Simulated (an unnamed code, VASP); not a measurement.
**Lu: VASP beside the unnamed code**

The input INCAR:

```
SYSTEM = Lu
PREC = Accurate ; ENCUT = 520
EDIFF = 1E-6 ; ISMEAR = -1
SIGMA = 0.1 ; LREAL = .False.
LASPH = .True. ; NELM = 60
ALGO = Normal ; ISIF = 2
LWAVE = .False. ; LCHARG = .False.
GGA = B5 ; ALDAX = 1.0
AGGAX = 1.0 ; AGGAC = 1.0
ALDAC = 0.0 ; NBANDS = 32
```

The input KPOINTS:

```
regular mesh
0
Gamma
  8 8 8
  0 0 0
```

POSCAR

```
Lu
1.0
    0.0000000000      3.9070873034      3.9070873034
    3.9070873034      0.0000000000      3.9070873034
    3.9070873034      3.9070873034      0.0000000000
Lu
2
Direct
    0.1250000000      0.1250000000      0.1250000000
    0.8750000000      0.8750000000      0.8750000000
```

Input for the unnamed code:

```yaml
crystal:
  lattice:
    - [0.0, 3.9070873034, 3.9070873034]
    - [3.9070873034, 0.0, 3.9070873034]
    - [3.9070873034, 3.9070873034, 0.0]
  atoms:
    - { symbol: Lu, position: [0.125, 0.125, 0.125] }
    - { symbol: Lu, position: [0.875, 0.875, 0.875] }
hamiltonian:
  xc: blyp
  pseudopotentials:
    kind: paw
    paw:
      Lu: "pseudopotentials/Lu.paw"
basis:
  ecutwfc: 420
  fft_grid_basis: typed
kpoints:
  mp_grid: { grid: [8, 8, 8], shift: [0, 0, 0] }
magnetization:
  spin_polarized: false
scf:
  occupations: { method: fermi_dirac, width: 0.1 }
  lower_state_search: "off"
output:
  stress: true
```

Alike in both runs: task single point; functional BLYP; k mesh 8 × 8 × 8; occupations fermi-dirac, width 0.1 eV; no spin polarisation.

|  | VASP | unnamed code |
| --- | --- | --- |
| version | VASP 6.6.1 | unnamed code |
| potentials or method | VASP PAW PBE potentials, release 64 (Lu) | plane waves (420 eV) with PAW, scalar-relativistic |
| plane-wave cutoff (eV) | 520 | 420 |
| valence electrons in the cell | 50 | 50 |

```csv
,VASP,unnamed code,unnamed code less VASP
pressure (GPa),-0.7,-0.8,-0.05
```

VASP's potentials were made for PBE, not for BLYP.

Spin-orbit coupling is off throughout.

Run times:

|  | VASP | unnamed code |
| --- | --- | --- |
| wall time | not given | 2.7 s |
| run on | 1 core | 2 threads |
| processor | AMD EPYC 7R13 (Zen 3) | Intel Xeon 6975P-C (Granite Rapids) |
| launch command | `mpirun -np 1 vasp_std > vasp.out` | not recorded |

Each time is that of a single run on a shared host, so it is rough. A time includes anything else that the run computed. The unnamed code was a development build. These times show the scale of the cost.
